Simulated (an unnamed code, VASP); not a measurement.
**AlV3N4 in VASP and in the unnamed code**

```xyz
8
Lattice="-2.0584 2.0584 4.1363 2.0584 -2.0584 4.1363 2.0584 2.0584 -4.1363" Properties=species:S:1:pos:R:3 pbc="T T T"
Al    0.0000    0.0000    0.0000
V     0.0000    2.0584    2.0681
V     0.0000    0.0000    4.1363
V     2.0584    0.0000    2.0681
N     2.0584    0.0000    0.0000
N     0.0000    0.0000    6.3108
N     0.0000    2.0584    0.0000
N     0.0000    0.0000    1.9618
```

Alike in both runs: functional PBE; k mesh 6 × 6 × 6; occupations gaussian, width 0.1 eV; collinear spin.

The unnamed code relaxed the structure, and its values are those at the end. VASP's run is a single point on that final structure, the one shown.

|  | VASP | unnamed code |
| --- | --- | --- |
| version | VASP 6.6.1 | unnamed code |
| potentials or method | VASP PAW PBE potentials, release 64 (Al, V_sv, N) | scalar-relativistic, plane waves, PAW |
| plane-wave cutoff (eV) | 520 | 420 |
| valence electrons in the cell | 62 | 62 |

|  | VASP | unnamed code | unnamed code less VASP |
| --- | --- | --- | --- |
| gap on the k mesh at the Fermi level (eV) | none | none | - |
| pressure (GPa) | 0.5 | 0.0 | -0.50 |
| rms of the force components (eV/Å) | 0.006 | 0.001 | -0.0052 |
| net moment per atom (μB) | 0.08 | 0.08 | 0.000 |
| size of the moment on the site where the two differ most (μB) | 0.93 | 0.77 | -0.157 |

Site moments also hang on the region over which each program counts them. A gap of «none» marks a metal or a gap that the smearing closes. The unnamed code's warnings: seeded moment not kept.

Run times:

|  | VASP | unnamed code |
| --- | --- | --- |
| wall time | not given | 8.8 min |
| run on | 1 core | 1 thread |
| processor | Intel Xeon Platinum 8488C (Sapphire Rapids) | Intel Xeon at 2.5 GHz (Skylake/Cascade Lake) |
| launch command | `mpirun -np 1 vasp_std > vasp.out` | `dft run input.yaml --threads 1 --pin off --max-ram 2560MiB --backend cpu --events-out ev --progress --plain --runs-dir out` |

Each run was timed once on a host shared with other jobs, which can slow it. The unnamed code's time covers its whole relaxation, of 8 steps. The unnamed code was a development build. These times show the scale of the cost.
